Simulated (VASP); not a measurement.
# BN in VASP: single point with r2SCAN

Aim: the single point of BN with r2SCAN.

Everything below comes from runs of VASP 6.6.1. Logs are shortened: lines on timing, memory, paths and dates and some standing lists are left out, and cuts for length are marked.

## Step 1: The cell of the first run

The cell holds a slab with vacuum, 16 atoms: a = 4.206 Å, b = 4.406 Å, c = 17.815 Å, α = 90.00°, β = 90.00°, γ = 90.00°.

## Step 2: Single point, r2SCAN

The input, POSCAR:

```
BN
1.0
    4.2059889800      0.0000000000      0.0000000000
    0.0000000000      4.4056824270      0.0000000000
    0.0000000000      0.0000000000     17.8154328605
B N
8 8
Direct
   -0.0240159218      0.6300034132      0.4055148546
    0.4759840782      0.3699965868      0.4055148546
   -0.0015981730      0.1613270426      0.4587481598
    0.4984018270      0.8386729574      0.4587481598
   -0.0015996307      0.6613264771      0.5412520126
    0.4984003693      0.3386735229      0.5412520126
   -0.0240168117      0.1300035807      0.5944852016
    0.4759831883      0.8699964193      0.5944852016
    0.6429225539      0.6535953697      0.3956303476
    0.1429225539      0.3464046303      0.3956303476
    0.6286938803      0.1624056995      0.4608342330
    0.1286938803      0.8375943005      0.4608342330
    0.6286925867      0.6624064372      0.5391655097
    0.1286925867      0.3375935628      0.5391655097
    0.6429215163      0.1535953364      0.6043696811
    0.1429215163      0.8464046636      0.6043696811
```

The input, INCAR.step1:

```
SYSTEM = BN
  PREC = Accurate
  ENCUT = 580
  ISMEAR = 0
  SIGMA = 0.03
  LREAL = .False.
  LASPH = .True.
  NELM = 120
  LDIPOL = .True.
  IDIPOL = 3
  DIPOL = 0.5 0.5 0.500
  NBANDS = 46
  GGA = PE
  ALGO = Normal
  EDIFF = 1E-5
  LWAVE = .True.
  LCHARG = .False.
  GGA_COMPAT = .False.
  NELMDL = -8
```

The input, INCAR.step2:

```
SYSTEM = BN
  PREC = Accurate
  ENCUT = 580
  EDIFF = 1E-6
  ISMEAR = 0
  SIGMA = 0.03
  LREAL = .False.
  LASPH = .True.
  NELM = 120
  ALGO = Normal
  ISIF = 2
  LWAVE = .False.
  LCHARG = .False.
  LDIPOL = .True.
  IDIPOL = 3
  DIPOL = 0.5 0.5 0.500
  METAGGA = R2SCAN
  LMIXTAU = .True.
  NBANDS = 46
  ISTART = 1
  GGA_COMPAT = .False.
```

The input, KPOINTS:

```
Automatic mesh
0
Gamma
  6 6 1
  0 0 0
```

Potentials or basis: VASP PAW PBE potentials, release 64 (B, N).

Run with:

```sh
$ cat potpaw_PBE.64/B/POTCAR potpaw_PBE.64/N/POTCAR > POTCAR
$ cp INCAR.step1 INCAR
$ mpirun -np 1 vasp_std > vasp.out
$ cp INCAR.step2 INCAR
$ mpirun -np 1 vasp_std > vasp.out
```

OUTCAR:

```text
SYSTEM = BN
   PREC = Accurate
   ENCUT = 580
   EDIFF = 1E-6
   ISMEAR = 0
   LREAL = .False.
   LASPH = .True.
   NELM = 120
   ISIF = 2
   METAGGA = R2SCAN
   ISTART = 1

 ion  position               nearest neighbor table
   1  0.976  0.630  0.406-   9 1.42  10 1.44  12 1.49
   2  0.476  0.370  0.406-  10 1.42   9 1.44  11 1.49
   3  0.998  0.161  0.459-  10 1.52  12 1.53  11 1.56  14 1.72
   4  0.498  0.839  0.459-   9 1.52  11 1.53  12 1.56  13 1.72
   5  0.998  0.661  0.541-  16 1.52  14 1.53  13 1.56  12 1.72
   6  0.498  0.339  0.541-  15 1.52  13 1.53  14 1.56  11 1.72
   7  0.976  0.130  0.594-  15 1.42  16 1.44  14 1.49
   8  0.476  0.870  0.594-  16 1.42  15 1.44  13 1.49
   9  0.643  0.654  0.396-   1 1.42   2 1.44   4 1.52
  10  0.143  0.346  0.396-   2 1.42   1 1.44   3 1.52
  11  0.629  0.162  0.461-   2 1.49   4 1.53   3 1.56   6 1.72
  12  0.129  0.838  0.461-   1 1.49   3 1.53   4 1.56   5 1.72
  13  0.629  0.662  0.539-   8 1.49   6 1.53   5 1.56   4 1.72
  14  0.129  0.338  0.539-   7 1.49   5 1.53   6 1.56   3 1.72
  15  0.643  0.154  0.604-   7 1.42   8 1.44   6 1.52
  16  0.143  0.846  0.604-   8 1.42   7 1.44   5 1.52

  LATTYP: Found a simple orthorhombic cell.
 ALAT       =     4.2059889800
 B/A-ratio  =     1.0474783572
 C/A-ratio  =     4.2357297999

  Lattice vectors:

 A1 = (   4.2059889800,   0.0000000000,   0.0000000000)
 A2 = (   0.0000000000,   4.4056824270,   0.0000000000)
 A3 = (   0.0000000000,   0.0000000000,  17.8154328605)

Analysis of symmetry for initial positions (statically):
=====================================================================
 Subroutine PRICEL returns:
 Original cell was already a primitive cell.

 Routine SETGRP: Setting up the symmetry group for a
 simple orthorhombic supercell.

 Subroutine GETGRP returns: Found  4 space group operations
 (whereof  1 operations were pure point group operations)
 out of a pool of  8 trial point group operations.

The static configuration has the point symmetry C_1 .
 The point group associated with its full space group is C_2v.

Analysis of symmetry for dynamics (positions and initial velocities):
=====================================================================
 Subroutine PRICEL returns:
 Original cell was already a primitive cell.

 Routine SETGRP: Setting up the symmetry group for a
 simple orthorhombic supercell.

 Subroutine GETGRP returns: Found  4 space group operations
 (whereof  1 operations were pure point group operations)
 out of a pool of  8 trial point group operations.

The dynamic configuration has the point symmetry C_1 .
 The point group associated with its full space group is C_2v.

 Subroutine INISYM returns: Found  4 space group operations
 (whereof  1 operations are pure point group operations),
 and found     1 'primitive' translations

----------------------------------------------------------------------------------------

                                     Primitive cell

  volume of cell :     330.1245

  direct lattice vectors                    reciprocal lattice vectors
     4.205988980  0.000000000  0.000000000     0.237756210  0.000000000  0.000000000
     0.000000000  4.405682427  0.000000000     0.000000000  0.226979592  0.000000000
     0.000000000  0.000000000 17.815432860     0.000000000  0.000000000  0.056131109

  length of vectors
     4.205988980  4.405682427 17.815432860     0.237756210  0.226979592  0.056131109

  position of ions in fractional coordinates (direct lattice)
     0.975984078  0.630003413  0.405514855
     0.475984078  0.369996587  0.405514855
     0.998401827  0.161327043  0.458748160
     0.498401827  0.838672957  0.458748160
     0.998400369  0.661326477  0.541252013
     0.498400369  0.338673523  0.541252013
[... 8 lines left out ...]
     0.642921516  0.153595336  0.604369681
     0.142921516  0.846404664  0.604369681

  ion indices of the primitive-cell ions
   primitive index   ion index
                 1           1
                 2           2
                 3           3
                 4           4
                 5           5
                 6           6
[... 8 lines left out ...]
                15          15
                16          16

----------------------------------------------------------------------------------------

 KPOINTS: Automatic mesh

Automatic generation of k-mesh.
 Grid dimensions read from file:
 generate k-points for:    6    6    1

 Generating k-lattice:

  Cartesian coordinates                     Fractional coordinates (reciprocal lattice)
     0.039626035  0.000000000  0.000000000     0.166666667  0.000000000  0.000000000
     0.000000000  0.037829932  0.000000000     0.000000000  0.166666667  0.000000000
     0.000000000  0.000000000  0.056131109     0.000000000  0.000000000  1.000000000

  Length of vectors
     0.039626035  0.037829932  0.056131109

  Shift w.r.t. Gamma in fractional coordinates (k-lattice)
     0.000000000  0.000000000  0.000000000

 Subroutine IBZKPT returns following result:
 ===========================================

 Found     16 irreducible k-points:

 Following reciprocal coordinates:
            Coordinates               Weight
  0.000000  0.000000  0.000000      1.000000
  0.166667  0.000000  0.000000      2.000000
  0.333333  0.000000  0.000000      2.000000
  0.500000  0.000000  0.000000      1.000000
  0.000000  0.166667  0.000000      2.000000
  0.166667  0.166667  0.000000      4.000000
[... 8 lines left out ...]
  0.333333  0.500000  0.000000      2.000000
  0.500000  0.500000  0.000000      1.000000
   k-points           NKPTS =     16   k-points in BZ     NKDIM =     16   number of bands    NBANDS=     46
   number of dos      NEDOS =    301   number of ions     NIONS =     16
   total plane-waves  NPLWV = 181440
   dimension x,y,z NGX =    36 NGY =   36 NGZ =  140
   dimension x,y,z NGXF=    72 NGYF=   72 NGZF=  280
   ions per type =               8   8
   NGX,Y,Z   is equivalent  to a cutoff of  14.23, 13.58, 13.06 a.u.
   NGXF,Y,Z  is equivalent  to a cutoff of  28.46, 27.17, 26.13 a.u.
 SYSTEM =  BN
   PREC   = accura    normal or accurate (medium, high low for compatibility)
   ISTART =      1    job   : 0-new  1-cont  2-samecut
   ICHARG =      0    charge: 1-file 2-atom 10-const
   ISPIN  =      1    spin polarized calculation?
   LNONCOLLINEAR =      F non collinear calculations
   LSORBIT =      F    spin-orbit coupling
   LASPH  =      T    aspherical Exc in radial PAW
   ENCUT  =  580.0 eV  42.63 Ry    6.53 a.u.   8.26  8.65 34.98*2*pi/ulx,y,z
   NELM   =    120;   NELMIN=  2; NELMDL=  0     # of ELM steps
   EDIFF  = 0.1E-05   stopping-criterion for ELM
   LREAL  =      F    real-space projection
   EDIFFG = 0.1E-04   stopping-criterion for IOM
   NSW    =      0    number of steps for IOM
   IBRION =     -1    ionic relax: 0-MD 1-quasi-New 2-CG
   NFREE  =      0    steps in history (QN), initial steepest desc. (CG)
   ISIF   =      2    stress and relaxation
   ISYM   =      2    0-nonsym 1-usesym 2-fastsym
   POTIM  = 0.5000    time-step for ionic-motion
   TEBEG  =    0.0;   TEEND  =   0.0 temperature during run
   PSTRESS=    0.0 pullay stress
   NELECT =      64.0000    total number of electrons
   NUPDOWN=      -1.0000    fix difference up-down
   EMIN   =  10.00;   EMAX   =-10.00  energy-range for DOS
   EFERMI =   0.00;   METHOD = LEGACY
   ISMEAR =     0;   SIGMA  =   0.03  broadening in eV -4-tet -1-fermi 0-gaus
   EFERMI_NEDOS =   21; number of points for ismear=-14 and -15
   IALGO  =     38    algorithm
   IMIX   =      4    mixing-type and parameters
     AMIX     =   0.40;   BMIX     =  1.00
     AMIX_MAG =   1.60;   BMIX_MAG =  1.00
  volume/ion in A,a.u.               =      20.63       139.24
  Fermi-wavevector in a.u.,A,eV,Ry     =   0.947492  1.790500 12.214511  0.897741
  Thomas-Fermi vector in A             =   2.075591
   LORBIT       =      0    0 simple, 1 ext, 2 COOP (PROOUT), +10 PAW based schemes
   METAGGA = R2SCAN    functional components
   LHFCALC =     F    Hartree Fock is set to
   AEXX    =    0.0000 exact exchange contribution
   IVDW    =     0    specifies the selected vdW correction
   LEPSILON=     F    determine dielectric tensor
   LRPA    =     F    only Hartree local field effects (RPA)
 non-spin polarized calculation
 Gauss-broadening in eV      SIGMA  =   0.03
  energy-cutoff  :      580.00
  volume of cell :      330.12
 maximum number of plane-waves:     10544
 NGX is ok and might be reduce to    36
   NGX = 17   NGY = 17   NGZ = 69

 number of electron      64.0000002 magnetization

 dipolmoment           0.000000      0.000000      0.000045 electrons x Angstroem

 Free energy of the ion-electron system (eV)
  ---------------------------------------------------
  ext. energy  EPLUGINS =         0.00000000
  ---------------------------------------------------
  free energy    TOTEN  =      -147.80138863 eV

  energy without entropy =     -147.80138863  energy(sigma->0) =     -147.80138863

 E-fermi :  -2.7557     XC(G=0):  -4.6299

 val. band max:       -2.9095323732   @ k =   0.0000   0.0000   0.0000
 cond. band min:       1.6711138410   @ k =   0.0000   0.0000   0.0000
 fundamental gap:      4.5806462142
 Fermi energy:        -2.7557006513

 k-point     1 :       0.0000    0.0000    0.0000
  band No.  band energies     occupation
      1     -23.4389      2.00000
      2     -21.5045      2.00000
      3     -19.4624      2.00000
      4     -19.3301      2.00000
      5     -18.8672      2.00000
      6     -18.5853      2.00000
[... 36 lines left out ...]
     43       6.4326      0.00000
     44       7.1922      0.00000

 k-point     2 :       0.1667    0.0000    0.0000
  band No.  band energies     occupation
      1     -23.2737      2.00000
      2     -21.3608      2.00000
      3     -19.9735      2.00000
      4     -19.2654      2.00000
      5     -18.7999      2.00000
      6     -18.6607      2.00000
[... 650 lines left out ...]
 k-point    16 :       0.5000    0.5000    0.0000
  band No.  band energies     occupation
      1     -20.8147      2.00000
      2     -20.8147      2.00000
      3     -20.8146      2.00000
      4     -20.8146      2.00000
      5     -19.3785      2.00000
      6     -19.3785      2.00000
[... 36 lines left out ...]
     43       7.5167      0.00000
     44       7.5169      0.00000
 [bands above 44 left out]

------------------------ aborting loop because EDIFF is reached ----------------------------------------

 vacuum level on the upper side and lower side of the slab       (xc-potential included)         0.057         0.057

  FORCE on cell =-STRESS in cart. coord.  units (eV):
  Direction    XX          YY          ZZ          XY          YZ          ZX
  --------------------------------------------------------------------------------------
  -------------------------------------------------------------------------------------
  Total        3.0458252      9.8493049      0.4556629      0.0000000      0.0000000      0.0000000
  in kB       14.7821588     47.8011634      2.2114473      0.0000000      0.0000000      0.0000000
  external PRESSURE =      21.5982565 kB  Pullay stress =       0.0000000 kB

 VOLUME and BASIS-vectors are now :
 -----------------------------------------------------------------------------
  energy-cutoff  :      580.00
  volume of cell :      330.12
      direct lattice vectors                 reciprocal lattice vectors
     4.205988980  0.000000000  0.000000000     0.237756210  0.000000000  0.000000000
     0.000000000  4.405682427  0.000000000     0.000000000  0.226979592  0.000000000
     0.000000000  0.000000000 17.815432860     0.000000000  0.000000000  0.056131109

 POSITION                                       TOTAL-FORCE (eV/Angst)
 -----------------------------------------------------------------------------------
      4.10498      2.77559      7.22442         0.004616      0.013449     -0.040291
      2.00198      1.63009      7.22442         0.004616     -0.013449     -0.040291
      4.19927      0.71076      8.17280        -0.008583      0.002250      0.019836
      2.09627      3.69493      8.17280        -0.008583     -0.002250      0.019836
      4.19926      2.91359      9.64264        -0.008583      0.002250     -0.019836
      2.09627      1.49209      9.64264        -0.008583     -0.002250     -0.019836
[... 8 lines left out ...]
      2.70412      0.67669     10.76711         0.001589      0.019699      0.061825
      0.60113      3.72899     10.76711         0.001589     -0.019699      0.061825
 -----------------------------------------------------------------------------------
    total drift:                                0.002994      0.000266      0.013868

  FREE ENERGIE OF THE ION-ELECTRON SYSTEM (eV)
  ---------------------------------------------------
  free  energy   TOTEN  =      -147.8013886291 eV

  energy  without entropy=     -147.8013886291  energy(sigma->0) =     -147.80138863

 vacuum level on the upper side and lower side of the slab         3.972         3.971
```

It took 49 min on 1 thread of Oxide Virtual Turin-like, shared host; peak memory 0.55 GiB.

Results:

```yaml
Free_energy: -147.8014 eV
Largest_force: 0.065 eV/Å
Band_gap_on_the_k_mesh: 4.58 eV
```

Forces in eV/Å, atoms in the order of the input:
```
B    0.005  0.013 -0.040
B    0.005 -0.013 -0.040
B   -0.009  0.002  0.020
B   -0.009 -0.002  0.020
B   -0.009  0.002 -0.020
B   -0.009 -0.002 -0.020
B    0.005  0.013  0.040
B    0.005 -0.013  0.040
N    0.002  0.020 -0.062
N    0.002 -0.020 -0.062
N    0.002  0.005  0.020
N    0.002 -0.005  0.020
N    0.002  0.005 -0.020
N    0.002 -0.005 -0.020
N    0.002  0.020  0.062
N    0.002 -0.020  0.062
```

Caveat: the PAW data sets were made with another functional, which shifts forces and pressure a little.
